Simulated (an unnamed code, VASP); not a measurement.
**One calculation of CuO, two programs**

```
Cu O
1.0
     1.99097   -2.15355    0.00000
     1.99097    2.15355    0.00000
     0.00000    0.00000    5.15593
Cu O
2 2
Cartesian
  0.9955 1.0768 0.0000
  0.9955 -1.0768 2.5780
  1.9910 0.0000 1.2890
  1.9910 0.0000 3.8669
```

Alike in both runs: task single point; functional r2SCAN; k mesh 12 × 12 × 8; occupations gaussian, width 0.02 eV; collinear spin; Hubbard terms Cu d U = 4.0 eV.

|  | VASP | unnamed code |
| --- | --- | --- |
| version | VASP 6.6.1 | unnamed code |
| potentials or method | VASP PAW PBE potentials, release 64 (Cu, O) | scalar-relativistic, plane waves, PAW |
| plane-wave cutoff (eV) | 520 | 500 |
| valence electrons in the cell | 34 | 50 |

The unnamed code gave:

```
gap on the k mesh at the Fermi level (eV)                     : 0.33
least direct gap on the mesh (eV)                             : 0.33
pressure (GPa)                                                : -2.6
traceless stress, the component that is largest in VASP (GPa) : 2.09
net moment per atom (μB)                                      : 0.50
size of the moment on the site where the two differ most (μB) : 0.32
```

Q: Estimate VASP's values.

A: gap on the k mesh at the Fermi level (eV): 0.72; least direct gap on the mesh (eV): 0.72; pressure (GPa): -4.9; traceless stress, the component that is largest in VASP (GPa): 1.86; net moment per atom (μB): 0.50; size of the moment on the site where the two differ most (μB): 0.28.

VASP's potentials were made for PBE, not for r2SCAN. Site moments also hang on the region over which each program counts them. The programs project onto different local orbitals, so the same U acts differently, and such runs can settle in different states. VASP's potentials hold 34 valence electrons a cell and the unnamed code's 50, so a difference there can come from the potentials and not from the codes. The unnamed code's warnings: stability check not made.

Time and hardware:

- unnamed code: 6.0 min of wall time on 1 thread of an Intel Xeon at 2.5 GHz (Skylake/Cascade Lake), started by `dft run input.yaml --threads 1 --pin off --max-ram 2560MiB --backend cpu --events-out ev --progress --plain --runs-dir out`.

Each run was timed once on a shared host, so it is rough. A time includes anything else that the run computed. The unnamed code was a development build. These times show the scale of the cost.
